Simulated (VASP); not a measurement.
# WSeS in VASP: single point with PBEsol+D3(BJ)

Aim: the single point of WSeS with PBEsol+D3(BJ).

All numbers are computed with VASP 6.6.1; they aren't measurements. Logs are shortened: lines on timing, memory, paths and dates and some standing lists are left out, and cuts for length are marked.

### 1 The cell of the first run

The cell holds a slab with vacuum, 3 atoms: a = 3.152 Å, b = 3.152 Å, c = 24.540 Å, α = 90.00°, β = 90.00°, γ = 120.00°.

### 2 Single point, PBEsol+D3(BJ)

Contents of INCAR:

```
PREC     = Accurate       # precision mode
ENCUT    = 400            # plane-wave cutoff, eV
EDIFF    = 1E-6           # SCF threshold, eV
ISMEAR   = 0              # smearing method
SIGMA    = 0.04           # smearing width, eV
LREAL    = F              # projectors in reciprocal space
LASPH    = T              # aspherical terms in the spheres
NELM     = 120            # most SCF steps
ALGO     = Normal         # electronic algorithm
ISIF     = 2              # what is computed and relaxed
LWAVE    = F              # write WAVECAR
LCHARG   = T              # write CHGCAR
LDIPOL   = T            
IDIPOL   = 3            
DIPOL    = 0.5 0.5 0.632
GGA      = PS             # functional
IVDW     = 12             # dispersion correction
LELF     = T              # ELF
LVHAR    = T            
LVACPOTAV= T            
NBANDS   = 20             # bands
GGA_COMPAT= F            
NELMDL   = -8
```

Contents of KPOINTS:

```
regular mesh
0
Gamma
  12 12 1
```

Contents of POSCAR:

```
WSeS
1.0
    3.1524280129      0.0000000000      0.0000000000
   -1.5762140065      2.7300827428      0.0000000000
    0.0000000000      0.0000000000     24.5400000000
S W Se
1 1 1
Direct
    0.6666666667      0.3333333333      0.5666122652
    0.3333333333      0.6666666667      0.6296745367
    0.6666666667      0.3333333333      0.6999240968
```

Potentials or basis: VASP PAW PBE potentials, release 64 (S, W_sv, Se).

The run is started by

```sh
$ cat potpaw_PBE.64/S/POTCAR potpaw_PBE.64/W_sv/POTCAR potpaw_PBE.64/Se/POTCAR > POTCAR
$ mpirun -np 1 vasp_std > vasp.out
```

OUTCAR:

```text
PREC = Accurate
   ENCUT = 400
   EDIFF = 1E-6
   ISMEAR = 0
   LREAL = F
   LASPH = T
   NELM = 120
   ISIF = 2
   GGA = PS
   IVDW = 12
   NELMDL = -8
 IVDW          = 12

 ion  position               nearest neighbor table
   1  0.667  0.333  0.567-   2 2.39   2 2.39   2 2.39
   2  0.333  0.667  0.630-   1 2.39   1 2.39   1 2.39   3 2.51   3 2.51   3 2.51
   3  0.667  0.333  0.700-   2 2.51   2 2.51   2 2.51

  LATTYP: Found a hexagonal cell.
 ALAT       =     3.1524280129
 C/A-ratio  =     7.7844759340

  Lattice vectors:

 A1 = (   3.1524280129,   0.0000000000,   0.0000000000)
 A2 = (  -1.5762140065,   2.7300827428,   0.0000000000)
 A3 = (   0.0000000000,   0.0000000000,  24.5400000000)

Analysis of symmetry for initial positions (statically):
=====================================================================
 Subroutine PRICEL returns:
 Original cell was already a primitive cell.

 Routine SETGRP: Setting up the symmetry group for a
 hexagonal supercell.

 Subroutine GETGRP returns: Found  6 space group operations
 (whereof  6 operations were pure point group operations)
 out of a pool of 24 trial point group operations.

The static configuration has the point symmetry C_3v.

Analysis of symmetry for dynamics (positions and initial velocities):
=====================================================================
 Subroutine PRICEL returns:
 Original cell was already a primitive cell.

 Routine SETGRP: Setting up the symmetry group for a
 hexagonal supercell.

 Subroutine GETGRP returns: Found  6 space group operations
 (whereof  6 operations were pure point group operations)
 out of a pool of 24 trial point group operations.

The dynamic configuration has the point symmetry C_3v.

 Subroutine INISYM returns: Found  6 space group operations
 (whereof  6 operations are pure point group operations),
 and found     1 'primitive' translations

----------------------------------------------------------------------------------------

                                     Primitive cell

  volume of cell :     211.2008

  direct lattice vectors                    reciprocal lattice vectors
     3.152428013  0.000000000  0.000000000     0.317215808  0.183144632  0.000000000
    -1.576214007  2.730082743  0.000000000     0.000000000  0.366289265  0.000000000
     0.000000000  0.000000000 24.540000000     0.000000000  0.000000000  0.040749796

  length of vectors
     3.152428013  3.152428013 24.540000000     0.366289265  0.366289265  0.040749796

  position of ions in fractional coordinates (direct lattice)
     0.666666667  0.333333333  0.566612265
     0.333333333  0.666666667  0.629674537
     0.666666667  0.333333333  0.699924097

  ion indices of the primitive-cell ions
   primitive index   ion index
                 1           1
                 2           2
                 3           3

----------------------------------------------------------------------------------------

 KPOINTS: regular mesh

Automatic generation of k-mesh.
 Grid dimensions read from file:
 generate k-points for:   12   12    1

 Generating k-lattice:

  Cartesian coordinates                     Fractional coordinates (reciprocal lattice)
     0.026434651  0.015262053  0.000000000     0.083333333  0.000000000  0.000000000
     0.000000000  0.030524105  0.000000000     0.000000000  0.083333333  0.000000000
     0.000000000  0.000000000  0.040749796     0.000000000  0.000000000  1.000000000

  Length of vectors
     0.030524105  0.030524105  0.040749796

  Shift w.r.t. Gamma in fractional coordinates (k-lattice)
     0.000000000  0.000000000  0.000000000

 Subroutine IBZKPT returns following result:
 ===========================================

 Found     19 irreducible k-points:

 Following reciprocal coordinates:
            Coordinates               Weight
  0.000000  0.000000  0.000000      1.000000
  0.083333 -0.000000  0.000000      6.000000
  0.166667 -0.000000  0.000000      6.000000
  0.250000  0.000000  0.000000      6.000000
  0.333333  0.000000  0.000000      6.000000
  0.416667 -0.000000  0.000000      6.000000
[... 11 lines left out ...]
  0.333333  0.250000  0.000000     12.000000
  0.333333  0.333333  0.000000      2.000000
   k-points           NKPTS =     19   k-points in BZ     NKDIM =     19   number of bands    NBANDS=     20
   number of dos      NEDOS =    301   number of ions     NIONS =      3
   total plane-waves  NPLWV =  92160
   dimension x,y,z NGX =    24 NGY =   24 NGZ =  160
   dimension x,y,z NGXF=    48 NGYF=   48 NGZF=  320
   ions per type =               1   1   1
   NGX,Y,Z   is equivalent  to a cutoff of  12.66, 12.66, 10.84 a.u.
   NGXF,Y,Z  is equivalent  to a cutoff of  25.31, 25.31, 21.68 a.u.
 SYSTEM =  unknown system
   PREC   = accura    normal or accurate (medium, high low for compatibility)
   ISTART =      0    job   : 0-new  1-cont  2-samecut
   ICHARG =      2    charge: 1-file 2-atom 10-const
   ISPIN  =      1    spin polarized calculation?
   LNONCOLLINEAR =      F non collinear calculations
   LSORBIT =      F    spin-orbit coupling
   LASPH  =      T    aspherical Exc in radial PAW
   ENCUT  =  400.0 eV  29.40 Ry    5.42 a.u.   5.14  5.14 40.02*2*pi/ulx,y,z
   NELM   =    120;   NELMIN=  2; NELMDL= -8     # of ELM steps
   EDIFF  = 0.1E-05   stopping-criterion for ELM
   LREAL  =      F    real-space projection
   EDIFFG = 0.1E-04   stopping-criterion for IOM
   NSW    =      0    number of steps for IOM
   IBRION =     -1    ionic relax: 0-MD 1-quasi-New 2-CG
   NFREE  =      0    steps in history (QN), initial steepest desc. (CG)
   ISIF   =      2    stress and relaxation
   ISYM   =      2    0-nonsym 1-usesym 2-fastsym
   POTIM  = 0.5000    time-step for ionic-motion
   TEBEG  =    0.0;   TEEND  =   0.0 temperature during run
   PSTRESS=    0.0 pullay stress
   NELECT =      26.0000    total number of electrons
   NUPDOWN=      -1.0000    fix difference up-down
   EMIN   =  10.00;   EMAX   =-10.00  energy-range for DOS
   EFERMI =   0.00;   METHOD = LEGACY
   ISMEAR =     0;   SIGMA  =   0.04  broadening in eV -4-tet -1-fermi 0-gaus
   EFERMI_NEDOS =   21; number of points for ismear=-14 and -15
   IALGO  =     38    algorithm
   IMIX   =      4    mixing-type and parameters
     AMIX     =   0.40;   BMIX     =  1.00
     AMIX_MAG =   1.60;   BMIX_MAG =  1.00
  volume/ion in A,a.u.               =      70.40       475.08
  Fermi-wavevector in a.u.,A,eV,Ry     =   0.814393  1.538980  9.023876  0.663236
  Thomas-Fermi vector in A             =   1.924292
   LORBIT       =      0    0 simple, 1 ext, 2 COOP (PROOUT), +10 PAW based schemes
   GGA     = PS    functional components
   LHFCALC =     F    Hartree Fock is set to
   AEXX    =    0.0000 exact exchange contribution
   IVDW    =    12    specifies the selected vdW correction
   LEPSILON=     F    determine dielectric tensor
   LRPA    =     F    only Hartree local field effects (RPA)
 non-spin polarized calculation
 Gauss-broadening in eV      SIGMA  =   0.04
  energy-cutoff  :      400.00
  volume of cell :      211.20
 maximum number of plane-waves:      3862
 NGX is ok and might be reduce to    24
   NGX = 11   NGY = 11   NGZ = 81

 dipolmoment           0.000000      0.000000      0.000018 electrons x Angstroem

 number of electron      25.9999995 magnetization

 dipolmoment           0.000000      0.000000     -0.033017 electrons x Angstroem

 Free energy of the ion-electron system (eV)
  ---------------------------------------------------
  ext. energy  EPLUGINS =         0.00000000
  ---------------------------------------------------
  free energy    TOTEN  =       -24.18174722 eV

  energy without entropy =      -24.18174722  energy(sigma->0) =      -24.18174722

 E-fermi :  -1.9311     XC(G=0):  -3.3086

 val. band max:       -2.2605365312   @ k =   0.3333   0.3333   0.0000
 cond. band min:      -0.5090969003   @ k =   0.1667   0.1667   0.0000
 fundamental gap:      1.7514396308
 Fermi energy:        -1.9310809314

 k-point     1 :       0.0000    0.0000    0.0000
  band No.  band energies     occupation
      1     -76.0784      2.00000
      2     -40.3980      2.00000
      3     -40.1594      2.00000
      4     -40.1594      2.00000
      5     -17.3694      2.00000
      6     -15.7928      2.00000
[... 12 lines left out ...]
     19       3.0645      0.00000
     20       3.1478      0.00000

 k-point     2 :       0.0833   -0.0000    0.0000
  band No.  band energies     occupation
      1     -76.0771      2.00000
      2     -40.3933      2.00000
      3     -40.1849      2.00000
      4     -40.1653      2.00000
      5     -17.2475      2.00000
      6     -15.7357      2.00000
[... 12 lines left out ...]
     19       3.2795      0.00000
     20       3.3094      0.00000

 k-point     3 :       0.1667   -0.0000    0.0000
  band No.  band energies     occupation
      1     -76.0735      2.00000
      2     -40.3804      2.00000
      3     -40.2539      2.00000
      4     -40.1813      2.00000
      5     -16.8974      2.00000
      6     -15.5726      2.00000
[... 12 lines left out ...]
     19       3.7002      0.00000
     20       3.7544      0.00000

 k-point     4 :       0.2500    0.0000    0.0000
  band No.  band energies     occupation
      1     -76.0687      2.00000
      2     -40.3627      2.00000
      3     -40.3468      2.00000
      4     -40.2032      2.00000
      5     -16.3683      2.00000
      6     -15.3306      2.00000
[... 12 lines left out ...]
     19       4.2978      0.00000
     20       4.4115      0.00000

 k-point     5 :       0.3333    0.0000    0.0000
  band No.  band energies     occupation
      1     -76.0638      2.00000
      2     -40.4384      2.00000
      3     -40.3448      2.00000
      4     -40.2249      2.00000
      5     -15.7525      2.00000
      6     -15.0596      2.00000
[... 12 lines left out ...]
     19       4.6657      0.00000
     20       5.0392      0.00000

 k-point     6 :       0.4167   -0.0000    0.0000
  band No.  band energies     occupation
      1     -76.0603      2.00000
      2     -40.5045      2.00000
      3     -40.3317      2.00000
      4     -40.2407      2.00000
      5     -15.2145      2.00000
      6     -14.8338      2.00000
[... 12 lines left out ...]
     19       4.9051      0.00000
     20       5.2088      0.00000

 k-point     7 :       0.5000    0.0000    0.0000
  band No.  band energies     occupation
      1     -76.0590      2.00000
      2     -40.5285      2.00000
      3     -40.3269      2.00000
      4     -40.2465      2.00000
      5     -14.9924      2.00000
      6     -14.7397      2.00000
[... 12 lines left out ...]
     19       5.1406      0.00000
     20       5.3519      0.00000
[... 162 lines left out ...]
 k-point    15 :       0.3333    0.1667    0.0000
  band No.  band energies     occupation
      1     -76.0590      2.00000
      2     -40.4824      2.00000
      3     -40.3270      2.00000
      4     -40.2945      2.00000
      5     -15.0278      2.00000
      6     -14.7286      2.00000
[... 12 lines left out ...]
     19       5.6170      0.00000
     20       6.1982      0.00000

 k-point    16 :       0.4167    0.1667    0.0000
  band No.  band energies     occupation
      1     -76.0578      2.00000
      2     -40.4984      2.00000
      3     -40.3228      2.00000
      4     -40.3046      2.00000
      5     -14.8353      2.00000
      6     -14.6363      2.00000
[... 12 lines left out ...]
     19       6.1249      0.00000
     20       6.6718      0.00000

 k-point    17 :       0.2500    0.2500    0.0000
  band No.  band energies     occupation
      1     -76.0590      2.00000
      2     -40.4605      2.00000
      3     -40.3270      2.00000
      4     -40.3170      2.00000
      5     -15.0394      2.00000
      6     -14.7247      2.00000
[... 12 lines left out ...]
     19       5.6561      0.00000
     20       5.9774      0.00000

 k-point    18 :       0.3333    0.2500    0.0000
  band No.  band energies     occupation
      1     -76.0572      2.00000
      2     -40.4648      2.00000
      3     -40.3543      2.00000
      4     -40.3204      2.00000
      5     -14.7454      2.00000
      6     -14.5723      2.00000
[... 12 lines left out ...]
     19       5.3979      0.00000
     20       6.6628      0.00000

 k-point    19 :       0.3333    0.3333    0.0000
  band No.  band energies     occupation
      1     -76.0565      2.00000
      2     -40.4349      2.00000
      3     -40.3997      2.00000
      4     -40.3181      2.00000
      5     -14.6462      2.00000
      6     -14.5029      2.00000
[... 12 lines left out ...]
     19       4.8177      0.00000
     20       6.9301      0.00000

------------------------ aborting loop because EDIFF is reached ----------------------------------------

 Edisp (eV)   -0.83178

 E8    (eV) :    -0.5710

  FORCE on cell =-STRESS in cart. coord.  units (eV):
  Direction    XX          YY          ZZ          XY          YZ          ZX
  --------------------------------------------------------------------------------------
  -------------------------------------------------------------------------------------
  Total       1.01711     1.01711     0.24723    -0.00000     0.00000     0.00000
  in kB       7.71583     7.71583     1.87553    -0.00000     0.00000     0.00000
  external pressure =        5.77 kB  Pullay stress =        0.00 kB

 VOLUME and BASIS-vectors are now :
 -----------------------------------------------------------------------------
  energy-cutoff  :      400.00
  volume of cell :      211.20
      direct lattice vectors                 reciprocal lattice vectors
     3.152428013  0.000000000  0.000000000     0.317215808  0.183144632  0.000000000
    -1.576214007  2.730082743  0.000000000     0.000000000  0.366289265  0.000000000
     0.000000000  0.000000000 24.540000000     0.000000000  0.000000000  0.040749796

 POSITION                                       TOTAL-FORCE (eV/Angst)
 -----------------------------------------------------------------------------------
      1.57621      0.91003     13.90466         0.000000     -0.000000     -0.091516
     -0.00000      1.82006     15.45221        -0.000000      0.000000      0.012788
      1.57621      0.91003     17.17614        -0.000000     -0.000000      0.078729
 -----------------------------------------------------------------------------------
    total drift:                                0.000000      0.000000     -0.000107

  FREE ENERGIE OF THE ION-ELECTRON SYSTEM (eV)
  ---------------------------------------------------
  free  energy   TOTEN  =       -25.0135230361 eV

  energy  without entropy=      -25.0135230361  energy(sigma->0) =      -25.01352304

 vacuum level on the upper side and lower side of the slab         2.783         3.477
```

Wall time 88 s (1 thread of Intel Xeon Platinum 8259CL at 2.50GHz (Skylake/Cascade Lake), shared host); peak memory 0.33 GiB.

What came out:

| Quantity | Value |
| --- | --- |
| Free energy | -25.0135 eV |
| Largest force | 0.092 eV/Å |
| Band gap on the k mesh | 1.75 eV (least direct gap 2.08 eV) |
| Dispersion energy per atom | -0.277 eV |

Forces in eV/Å, atoms in the order of the input:
```
S    0.000  0.000 -0.092
W    0.000  0.000  0.013
Se   0.000  0.000  0.079
```

Caveat: the PAW data sets were made with another functional, which shifts forces and pressure a little; spin-orbit coupling is left out, which moves the levels of the heavy elements.
